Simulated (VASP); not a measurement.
Pt:

```
CELL_PARAMETERS angstrom
-1.58422 1.58422 1.58422
1.58422 -1.58422 1.58422
1.58422 1.58422 -1.58422
ATOMIC_POSITIONS crystal
Pt 0.00000 0.00000 0.00000
```

This isn't the form of Pt at room conditions, which is fcc.

Base run:

| Item | Value |
| --- | --- |
| Program | VASP 6.6.1 |
| Functional | LDA |
| Potentials or basis | VASP PAW LDA potentials, release 64 (Pt) |
| Cutoff | 500 eV |
| k mesh | 10 × 10 × 10 |
| Occupations | methfessel-paxton, width 0.1 eV |
| Spin | non-collinear spin, zero start, spin-orbit coupling |
| Starting moments | [[0.0, 0.0, 0.0]] μB |

Its results: pressure -14.8 GPa.

Question: The run is repeated on the same cell with these changes: spin from non-collinear spin, zero start, spin-orbit coupling to no spin polarisation; further incar settings from ALGO = Normal; EDIFF = 1e-06; NBANDS = 21 to ALGO = Normal; EDIFF = 1e-06; NBANDS = 11. What comes out?

Answer: Pressure -15.3 GPa.

Caveats: the cell stands under tension.

Wall-clock times: LDA single point, 8.5 s on one MPI rank of Intel Xeon (Emerald Rapids); LDA single point with spin-orbit coupling, 22 s on one MPI rank of Intel Xeon 8481C. Launch command of the longer: `mpirun -np 1 vasp_ncl > vasp.out`. Each time covers all that its run computed. The hosts were shared with other jobs.
